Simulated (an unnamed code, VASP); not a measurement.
## HC6: VASP beside the unnamed code

```
C H
1.0
     4.88891    0.00000    0.00000
    -1.22223    8.78428    0.00000
     0.00000    0.00000   22.74730
C H
12 2
Direct
  0.01936 0.07744 0.17585
  0.51936 0.07744 0.17585
  0.27420 0.09680 0.20595
  0.77420 0.09680 0.20595
  0.28388 0.13552 0.26617
  0.78388 0.13552 0.26617
  0.03862 0.15447 0.29549
  0.53862 0.15447 0.29549
  0.04882 0.19529 0.35836
  0.54882 0.19529 0.35836
  0.30311 0.21243 0.38454
  0.80311 0.21243 0.38454
  0.04882 0.15864 0.54280
  0.04882 0.23193 0.54280
```

Alike in both runs: task single point; functional LDA; k mesh 6 × 3 × 1; occupations gaussian, width 0.1 eV; no spin polarisation.

|  | VASP | unnamed code |
| --- | --- | --- |
| version | VASP 6.6.1 | unnamed code |
| potentials or method | VASP PAW LDA potentials, release 64 (C, H) | scalar-relativistic, plane waves, PAW |
| plane-wave cutoff (eV) | 520 | 420 |
| valence electrons in the cell | 50 | 50 |

VASP gave:

- gap on the k mesh at the Fermi level (eV): 0.10
- least direct gap on the mesh (eV): 0.10
- rms of the force components (eV/Å): 1.509

Task: Which values does the unnamed code return?

Result: gap on the k mesh at the Fermi level (eV): 0.10; least direct gap on the mesh (eV): 0.10; rms of the force components (eV/Å): 1.505.

The unnamed code warns that its potentials were made for another functional, while VASP's fit it. LDA's correlation is that of Perdew and Zunger in VASP and of Perdew and Wang (1992) in the unnamed code. Atom by atom the forces differ by 0.026 eV/Å (rms over components).

Cost of the runs:

|  | VASP | unnamed code |
| --- | --- | --- |
| wall time | not given | 77 s |
| run on | 1 core | 1 thread |
| processor | Intel Xeon Platinum 8488C (Sapphire Rapids) | Arm Neoverse N1 |
| launch command | `mpirun -np 1 vasp_std > vasp.out` | `dft run input.yaml --threads 1 --pin off --max-ram 3072MiB --backend cpu --events-out ev --progress --plain --runs-dir out` |

Each time is that of a single run on a host shared with other jobs, which can slow it. A time includes anything else that the run computed. The unnamed code was a development build.
